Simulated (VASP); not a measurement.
Input of a VASP 6.6.1 run:

Contents of INCAR:

```
ALGO     = Normal         # electronic algorithm
EDIFF    = 1E-6           # SCF threshold, eV
ENCUT    = 600            # plane-wave cutoff, eV
GGA      = PE             # functional
GGA_COMPAT= F            
ISIF     = 2              # what is computed and relaxed
ISMEAR   = 0              # smearing method
LASPH    = T              # aspherical terms in the spheres
LCHARG   = T              # write CHGCAR
LELF     = T              # ELF
LMAXMIX  = 6              # l up to which the mixer works
LREAL    = F              # projectors in reciprocal space
LVHAR    = T            
LWAVE    = F              # write WAVECAR
NBANDS   = 22             # bands
NELM     = 200            # most SCF steps
PREC     = Accurate       # precision mode
SIGMA    = 0.1            # smearing width, eV
```

File KPOINTS:

```
k-points
0
Gamma
  12 12 10
```

POSCAR

```
HoO3
1.0
    3.7400031287      0.0000000000      0.0000000000
   -1.8700015643      3.2389377197      0.0000000000
    0.0000000000      0.0000000000      4.5030749231
Ho O
1 3
Direct
    0.0000000000      0.0000000000      0.5000000000
    0.3333333333      0.6666666667      0.6820470007
    0.6666666667      0.3333333333      0.3179529993
    0.0000000000      0.0000000000      0.0000000000
```

Potentials or basis: VASP PAW PBE potentials, release 64 (Ho_3, O), 4f in core.

Command:

```sh
$ cat potpaw_PBE.64/Ho_3/POTCAR potpaw_PBE.64/O/POTCAR > POTCAR
$ mpirun -np 1 vasp_std > vasp.out
```

Problem. Estimate the pressure.

Solution. 0.8 GPa.

Problem. Predict the largest force.

Solution. 0.052 eV/Å.

Stress tensor (GPa, compression positive):
```
0.67 0.00 0.00
0.00 0.67 0.00
0.00 0.00 0.97
```

Caveat: spin-orbit coupling is left out, which moves the levels of the heavy elements; the 4f electrons are frozen in the core, so they carry no moment and show no levels; an odd number of electrons without spin polarisation forces a metal; a magnetic or distorted state may lie lower; the run has no spin polarisation. Spin polarisation is off, so any magnetic state and its effect on volume and gap are missing.

Run time: the PBE single point behind this (4 atoms in its input) needed 2.4 min of wall time on one MPI rank of Intel Xeon 6975P-C (Granite Rapids). The host was shared, so the time is rough.
